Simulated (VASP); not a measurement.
Wanted: the native input for a VASP 6.6.1 run.

```yaml
Task: single point
Functional: PBE
Potentials_or_basis: VASP PAW PBE potentials, release 64 (W_sv, C_h)
Cutoff: 1300 eV
k_mesh: 15 × 15 × 16
Occupations: gaussian, width 0.1 eV
Spin: no spin polarisation
Dipole_correction: no
Further_INCAR_settings: ALGO = Normal; EDIFF = 1e-06; NBANDS = 18
```

The structure of WC2 lies in POSCAR:

```
WC2
1.0
    3.3330770394      0.0000000000      0.0000000000
   -1.6665385197      2.8865293889      0.0000000000
    0.0000000000      0.0000000000      2.7987522130
W C
1 2
Direct
    0.0000000000      0.0000000000      0.0000000000
    0.3333333333      0.6666666667      0.5000000000
    0.6666666667      0.3333333333      0.5000000000
```

One way to write it, as run:

INCAR

```
SYSTEM = WC2
ALGO = Normal ; EDIFF = 1E-6
ENCUT = 1300 ; GGA = PE
GGA_COMPAT = .FALSE. ; ISIF = 2
ISMEAR = 0 ; LASPH = .TRUE.
LCHARG = .FALSE. ; LREAL = .FALSE.
LWAVE = .FALSE. ; NBANDS = 18
NELM = 120 ; PREC = Accurate
SIGMA = 0.1
```

KPOINTS

```
k-points
0
G
  15 15 16
  0 0 0
```

Potentials or basis: VASP PAW PBE potentials, release 64 (W_sv, C_h).

Command:

```console
$ cat potpaw_PBE.64/W_sv/POTCAR potpaw_PBE.64/C_h/POTCAR > POTCAR
$ mpirun -np 1 vasp_std > vasp.out
```

It gave:

* Pressure: 0.9 GPa
* Band gap on the k mesh: zero (bands 11 and 12 overlap by 4.01 eV)

Caveat: spin-orbit coupling is left out, which moves the levels of the heavy elements.

Wall time 2.9 min on 1 thread of Intel(R) Xeon(R) 6975P-C (Granite Rapids), with other jobs on the host, peak memory 0.56 GiB.
